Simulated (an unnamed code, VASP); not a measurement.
## KI in VASP and in the unnamed code

POSCAR

```
KI
1.0
    0.0000000000      3.5442850250      3.5442850250
    3.5442850250      0.0000000000      3.5442850250
    3.5442850250      3.5442850250      0.0000000000
K I
1 1
Direct
    0.0000000000      0.0000000000      0.0000000000
    0.5000000000      0.5000000000      0.5000000000
```

Contents of INCAR.step1:

```
SYSTEM = KI
PREC = Accurate
ENCUT = 520
EDIFF = 1E-5
ISMEAR = 0
SIGMA = 0.01
LREAL = .FALSE.
LASPH = .TRUE.
NELM = 100
ALGO = Normal
ISIF = 2
LWAVE = .TRUE.
GGA = PE
NBANDS = 15
```

The input INCAR.step2:

```
SYSTEM = KI
PREC = Accurate
ENCUT = 520
EDIFF = 1E-7
ISMEAR = 0
SIGMA = 0.01
LREAL = .FALSE.
LASPH = .TRUE.
NELM = 100
ALGO = Normal
ISIF = 2
LWAVE = .FALSE.
LCHARG = .TRUE.
GGA = PE
LHFCALC = .TRUE.
AEXX = 0.3
HFSCREEN = 0.1
PRECFOCK = Normal
LELF = .TRUE.
LVHAR = .TRUE.
ISTART = 1
NBANDS = 15
```

KPOINTS

```
regular mesh
0
G
  4 4 4
  0 0 0
```

Input for the unnamed code:

```yaml
crystal:
  lattice:
    - [0.0, 3.544285025, 3.544285025]
    - [3.544285025, 0.0, 3.544285025]
    - [3.544285025, 3.544285025, 0.0]
  atoms:
    - { symbol: K, position: [0.0, 0.0, 0.0] }
    - { symbol: I, position: [0.5, 0.5, 0.5] }
kpoints:
  mp_grid: { grid: [4, 4, 4] }
hamiltonian:
  xc: { exchange: pbe, correlation: pbe, exx: { coeff: 0.3, omega: 0.1 } }
scf:
  occupations: { method: fixed }
  n_extra_bands: 4
output:
  forces: true
  stress: true
  eigenvalues: true
```

Alike in both runs: task single point; functional PBE-based screened hybrid with a share of 0.3 of exact exchange and HFSCREEN = 0.1; k mesh 4 × 4 × 4; no spin polarisation.

|  | VASP | unnamed code |
| --- | --- | --- |
| version | VASP 6.6.1 | unnamed code |
| potentials or method | VASP PAW PBE potentials, release 64 (K_sv, I) | plane waves |
| plane-wave cutoff (eV) | 520 | 420 |
| occupations | gaussian, width 0.01 eV | fixed |
| valence electrons in the cell | 16 | 26 |

The unnamed code gave:

| Quantity | Value |
| --- | --- |
| gap on the k mesh at the Fermi level (eV) | 5.54 |
| pressure (GPa) | 0.2 |

Which values does VASP return?

gap on the k mesh at the Fermi level (eV): 5.53; pressure (GPa): 0.2.

VASP's potentials were made for PBE, not for PBE-based screened hybrid. VASP's potentials hold 16 valence electrons a cell and the unnamed code's 26, so a difference there can come from the potentials and not from the codes. The unnamed code's warnings: stress exchange threshold loose, stress scf threshold loose.

Spin-orbit coupling is off throughout.

Cost of the runs:

|  | VASP | unnamed code |
| --- | --- | --- |
| wall time | not given | 22 s |
| run on | 1 core | 4 threads |
| processor | Intel Xeon Platinum 8259CL (Skylake/Cascade Lake) | not recorded |
| launch command | `mpirun -np 1 vasp_std > vasp.out` | `dft run input.yaml --threads 4 --pin off --max-ram 3686MiB --backend cpu --events-out ev --progress --plain --runs-dir out` |

Each run was timed once on a host shared with other jobs, which can slow it. A time includes anything else that the run computed. The unnamed code was a development build.
